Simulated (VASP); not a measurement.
# Mg2ScS3 (P6/mmm) in VASP: relaxation of cell and atoms with PBE

Aim: the relaxation of cell and atoms of Mg2ScS3 with PBE.

Program: VASP 6.6.1. These are calculated values, not measurements. Logs are shortened: lines on timing, memory, paths and dates and some standing lists are left out, and cuts for length are marked.

### 1 The cell of the first run

Symmetry: P6/mmm, No. 191, hexagonal system. Conventional cell: a = 5.650 Å, b = 5.650 Å, c = 4.335 Å, α = 90.00°, β = 90.00°, γ = 120.00°. Within 3.6 Å of Mg (site symmetry -6m2) lie 6 S at 2.71 Å and 3 Sc at 3.26 Å and 3 Mg at 3.26 Å. Sc (site symmetry 6/mmm) has 6 Mg at 3.26 Å and 12 S at 3.56 Å and 2 Sc at 4.34 Å within 4.4 Å. S (site symmetry mmm) has 4 Mg at 2.71 Å and 4 S at 2.82 Å and 4 Sc at 3.56 Å within 3.6 Å.

### 2 Relaxation of cell and atoms, PBE

File INCAR:

```
SYSTEM = Mg2ScS3
PREC = Accurate ; ENCUT = 600
EDIFF = 1E-7 ; ISMEAR = 0
SIGMA = 0.1 ; LREAL = .False.
LASPH = .True. ; NELM = 120
ALGO = Normal ; ISIF = 3
LWAVE = .False. ; LCHARG = .False.
GGA = PE ; IBRION = 2
NSW = 100 ; EDIFFG = -0.01
GGA_COMPAT = .False. ; NELMIN = 4
```

File KPOINTS:

```
Automatic mesh
0
Gamma
  12 12 10
  0 0 0
```

File POSCAR:

```
Mg2ScS3
1.0
    5.6496667946      0.0000000000      0.0000000000
   -2.8248333972      4.8927549671      0.0000000000
    0.0000000000      0.0000000000      4.3352638730
Mg Sc S
2 1 3
Direct
    0.3333333333      0.6666666667      0.0000000000
    0.6666666667      0.3333333333      0.0000000000
    0.0000000000      0.0000000000      0.0000000000
    0.5000000000      0.0000000000      0.5000000000
    0.5000000000      0.5000000000      0.5000000000
    0.0000000000      0.5000000000      0.5000000000
```

Potentials or basis: VASP PAW PBE potentials, release 64 (Mg, Sc_sv, S).

Run with:

```
> cat potpaw_PBE.64/Mg/POTCAR potpaw_PBE.64/Sc_sv/POTCAR potpaw_PBE.64/S/POTCAR > POTCAR
> mpirun -np 1 vasp_std > vasp.out
```

OUTCAR:

```text
SYSTEM = Mg2ScS3
   PREC = Accurate
   ENCUT = 600
   EDIFF = 1E-7
   ISMEAR = 0
   LREAL = .False.
   LASPH = .True.
   NELM = 120
   ISIF = 3
   GGA = PE
   IBRION = 2
   NSW = 100
   EDIFFG = -0.01
   NELMIN = 4

 ion  position               nearest neighbor table
   1  0.333  0.667  0.000-   6 2.71   6 2.71   4 2.71   4 2.71   5 2.71   5 2.71   3 3.26   2 3.26
                             2 3.26   3 3.26   3 3.26   2 3.26
   2  0.667  0.333  0.000-   6 2.71   6 2.71   4 2.71   4 2.71   5 2.71   5 2.71   3 3.26   1 3.26
                             1 3.26   3 3.26   3 3.26   1 3.26
   3  0.000  0.000  0.000-   1 3.26   2 3.26   2 3.26   1 3.26   2 3.26   1 3.26
   4  0.500  0.000  0.500-   1 2.71   2 2.71   1 2.71   2 2.71
   5  0.500  0.500  0.500-   1 2.71   2 2.71   1 2.71   2 2.71
   6  0.000  0.500  0.500-   1 2.71   2 2.71   1 2.71   2 2.71

  LATTYP: Found a hexagonal cell.
 ALAT       =     5.6496667946
 C/A-ratio  =     0.7673485943

  Lattice vectors:

 A1 = (   5.6496667946,   0.0000000000,   0.0000000000)
 A2 = (  -2.8248333972,   4.8927549671,   0.0000000000)
 A3 = (   0.0000000000,   0.0000000000,   4.3352638730)

Analysis of symmetry for initial positions (statically):
=====================================================================
 Subroutine PRICEL returns:
 Original cell was already a primitive cell.

 Routine SETGRP: Setting up the symmetry group for a
 hexagonal supercell.

 Subroutine GETGRP returns: Found 24 space group operations
 (whereof 24 operations were pure point group operations)
 out of a pool of 24 trial point group operations.

The static configuration has the point symmetry D_6h.

Analysis of symmetry for dynamics (positions and initial velocities):
=====================================================================
 Subroutine PRICEL returns:
 Original cell was already a primitive cell.

 Routine SETGRP: Setting up the symmetry group for a
 hexagonal supercell.

 Subroutine GETGRP returns: Found 24 space group operations
 (whereof 24 operations were pure point group operations)
 out of a pool of 24 trial point group operations.

The dynamic configuration has the point symmetry D_6h.

 Subroutine INISYM returns: Found 24 space group operations
 (whereof 24 operations are pure point group operations),
 and found     1 'primitive' translations

----------------------------------------------------------------------------------------

                                     Primitive cell

  volume of cell :     119.8373

[... 112 lines left out ...]
   EFERMI_NEDOS =   21; number of points for ismear=-14 and -15
   IALGO  =     38    algorithm
   IMIX   =      4    mixing-type and parameters
     AMIX     =   0.40;   BMIX     =  1.00
     AMIX_MAG =   1.60;   BMIX_MAG =  1.00
  volume/ion in A,a.u.               =      19.97       134.78
  Fermi-wavevector in a.u.,A,eV,Ry     =   1.065080  2.012709 15.434384  1.134395
  Thomas-Fermi vector in A             =   2.200620
   LORBIT       =      0    0 simple, 1 ext, 2 COOP (PROOUT), +10 PAW based schemes
   GGA     = PE    functional components
   LHFCALC =     F    Hartree Fock is set to
   AEXX    =    0.0000 exact exchange contribution
   IVDW    =     0    specifies the selected vdW correction
   LEPSILON=     F    determine dielectric tensor
   LRPA    =     F    only Hartree local field effects (RPA)
 conjugate gradient relaxation of ions
 non-spin polarized calculation
 Gauss-broadening in eV      SIGMA  =   0.10
  energy-cutoff  :      600.00
  volume of cell :      119.84
 maximum number of plane-waves:      4037
 NGX is ok and might be reduce to    48
   NGX = 23   NGY = 23   NGZ = 17

--------------------------------------- Ionic step        1  -------------------------------------------

 number of electron      33.0000001 magnetization

 Free energy of the ion-electron system (eV)
  ---------------------------------------------------
  ext. energy  EPLUGINS =         0.00000000
  ---------------------------------------------------
  free energy    TOTEN  =       -21.72660289 eV

  energy without entropy =      -21.69733966  energy(sigma->0) =      -21.71197128

------------------------ aborting loop because EDIFF is reached ----------------------------------------

  FORCE on cell =-STRESS in cart. coord.  units (eV):
  Direction    XX          YY          ZZ          XY          YZ          ZX
  --------------------------------------------------------------------------------------
  -------------------------------------------------------------------------------------
  Total        3.9439573      3.9439573     -6.3739703      0.0000000     -0.0000000      0.0000000
  in kB       52.7291710     52.7291710    -85.2174988      0.0000000     -0.0000000      0.0000000
  external PRESSURE =       6.7469477 kB  Pullay stress =       0.0000000 kB
[... 101 lines left out ...]
  FREE ENERGIE OF THE ION-ELECTRON SYSTEM (eV)
  ---------------------------------------------------
  free  energy   TOTEN  =       -25.1653389928 eV

  energy  without entropy=      -25.1527119563  energy(sigma->0) =      -25.15902547

 E-fermi :   4.3989     XC(G=0):  -9.4772

 val. band max:        4.3948789306   @ k =   0.0833  -0.0000   0.5000
 cond. band min:       4.4022822681   @ k =   0.4167   0.0000   0.5000
 fundamental gap:      0.0074033375
 Fermi energy:         4.3989109112

 k-point     1 :       0.0000    0.0000    0.0000
  band No.  band energies     occupation
      1     -46.9436      2.00000
      2     -25.6518      2.00000
      3     -25.6518      2.00000
      4     -25.1612      2.00000
      5      -9.2301      2.00000
      6      -7.7088      2.00000
[... 541 lines left out ...]
     19       5.3705      0.00000
     20       5.3719      0.00000

 [... further k-points ...]

[... ionic steps 4 to 8 ...]

--------------------------------------- Ionic step        9  -------------------------------------------

 number of electron      32.9999998 magnetization

------------------------ aborting loop because EDIFF is reached ----------------------------------------
[... 75 lines left out ...]
--------------------------------------- Ionic step       11  -------------------------------------------

 number of electron      32.9999999 magnetization

 Free energy of the ion-electron system (eV)
  ---------------------------------------------------
  ext. energy  EPLUGINS =         0.00000000
  ---------------------------------------------------
  free energy    TOTEN  =       -25.39210987 eV

  energy without entropy =      -25.38694461  energy(sigma->0) =      -25.38952724

 E-fermi :   3.9132     XC(G=0):  -9.2535

 val. band max:        3.9033689142   @ k =   0.4167   0.0000   0.5000
 cond. band min:       3.9151013546   @ k =   0.5000   0.0000   0.5000
 fundamental gap:      0.0117324405
 Fermi energy:         3.9132417440

 k-point     1 :       0.0000    0.0000    0.0000
  band No.  band energies     occupation
      1     -47.5105      2.00000
      2     -26.2157      2.00000
      3     -26.2157      2.00000
      4     -25.7374      2.00000
      5      -9.3804      2.00000
      6      -8.0102      2.00000
[... 576 lines left out ...]
  FREE ENERGIE OF THE ION-ELECTRON SYSTEM (eV)
  ---------------------------------------------------
  free  energy   TOTEN  =       -25.3921098662 eV

  energy  without entropy=      -25.3869446106  energy(sigma->0) =      -25.38952724

 reached required accuracy - stopping structural energy minimisation
```

CONTCAR:

```text
Mg2ScS3
   1.00000000000000
     6.6207952750619352    0.0000000000205838    0.0000000000000000
    -3.3103976373959525    5.7337769015395033   -0.0000000000000000
     0.0000000000000000   -0.0000000000000000    3.3420250534323039
  Mg              Sc              S
     2     1     3
Direct
     0.3333333332999970    0.6666666667000030    0.0000000000000000
     0.6666666667000030    0.3333333332999970    0.0000000000000000
     0.0000000000000000    0.0000000000000000    0.0000000000000000
     0.5000000000000000    0.0000000000000000    0.5000000000000000
     0.5000000000000000    0.5000000000000000    0.5000000000000000
     0.0000000000000000    0.5000000000000000    0.5000000000000000

  0.00000000E+00  0.00000000E+00  0.00000000E+00
  0.00000000E+00  0.00000000E+00  0.00000000E+00
  0.00000000E+00  0.00000000E+00  0.00000000E+00
  0.00000000E+00  0.00000000E+00  0.00000000E+00
  0.00000000E+00  0.00000000E+00  0.00000000E+00
  0.00000000E+00  0.00000000E+00  0.00000000E+00
```

It took 81 min on 1 thread of AMD EPYC 9R14 (Zen 4), shared host; peak memory 0.54 GiB.

What came out:

```
Free energy                           : -25.3921 eV
Relaxed volume                        : 21.15 Å³/atom
Relaxed cell                          : a = 6.621 Å, b = 6.621 Å, c = 3.342 Å, α = 90.00°, β = 90.00°, γ = 120.00°
Space group after relaxing (to 0.1 Å) : P6/mmm (No. 191)
Pressure after relaxing               : 0.0 GPa
Band gap on the k mesh                : zero (an odd number of electrons rules out a gap without spin polarisation)
```

Final structure:
```
CELL_PARAMETERS angstrom
6.62080 0.00000 0.00000
-3.31040 5.73378 0.00000
0.00000 0.00000 3.34203
ATOMIC_POSITIONS crystal
Mg 0.33333 0.66667 0.00000
Mg 0.66667 0.33333 0.00000
Sc 0.00000 0.00000 0.00000
S 0.50000 0.00000 0.50000
S 0.50000 0.50000 0.50000
S 0.00000 0.50000 0.50000
```

Caveat: a cell axis changed by over 15 % at a fixed basis, so the end point is rough.
